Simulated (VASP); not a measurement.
Crystal: Er4Se.

```
Er Se
1.0
     4.90304    0.00000    0.00000
     0.00000    4.90304    0.00000
     0.00000    0.00000    4.90304
Er Se
4 1
Cartesian
  2.4515 2.4515 2.4515
  0.0000 2.4515 2.4515
  2.4515 0.0000 2.4515
  2.4515 2.4515 0.0000
  0.0000 0.0000 0.0000
```

The cell was generated, and may not be a known phase.

* Program: VASP 6.6.1
* Task: relaxation of cell and atoms
* Functional: PBE
* Potentials or basis: VASP PAW PBE potentials, release 64 (Er_3, Se), 4f in core
* Cutoff: 500 eV
* k mesh: 4 × 4 × 4
* Occupations: gaussian, width 0.1 eV
* Spin: no spin polarisation

At the start: pressure 21.4 GPa; volume 23.57 Å³/atom.

Where does the relaxation end?

Over 4 steps the energy falls by 526.8 meV/atom and the volume is 34.60 Å³/atom (+46.8 %); space group Pm-3m (No. 221, to 0.1 Å) before and after.

The path:
```tsv
step	energy change (eV)	largest force (eV/Å)	pressure (GPa)	volume (Å³)
1	0.0000	0.0000	21.44	117.87
2	-2.6085	0.0000	-1.04	180.29
3	-2.6321	0.0000	0.34	170.84
4	-2.6341	0.0000	-0.03	173.02
```

Final structure:
```cif
data_structure
_symmetry_space_group_name_H-M 'P 1'
_symmetry_Int_Tables_number 1
_cell_length_a 5.5723
_cell_length_b 5.5723
_cell_length_c 5.5723
_cell_angle_alpha 90.000
_cell_angle_beta 90.000
_cell_angle_gamma 90.000
_cell_volume 173.02
loop_
_atom_site_label
_atom_site_type_symbol
_atom_site_fract_x
_atom_site_fract_y
_atom_site_fract_z
_atom_site_occupancy
Er1 Er 0.50000 0.50000 0.50000 1
Er2 Er 0.00000 0.50000 0.50000 1
Er3 Er 0.50000 0.00000 0.50000 1
Er4 Er 0.50000 0.50000 0.00000 1
Se1 Se 0.00000 0.00000 0.00000 1
```

Caveat: the volume moved by over 15 % at a fixed basis, so the end points are rough; the run has no spin polarisation.

Timing: the PBE cell relaxation behind this (5 atoms in its input) took 64 s on one MPI rank of Intel Xeon 6975P-C (Granite Rapids). Launch command: `mpirun -np 1 vasp_std > vasp.out`. The host was shared, so the time is rough.
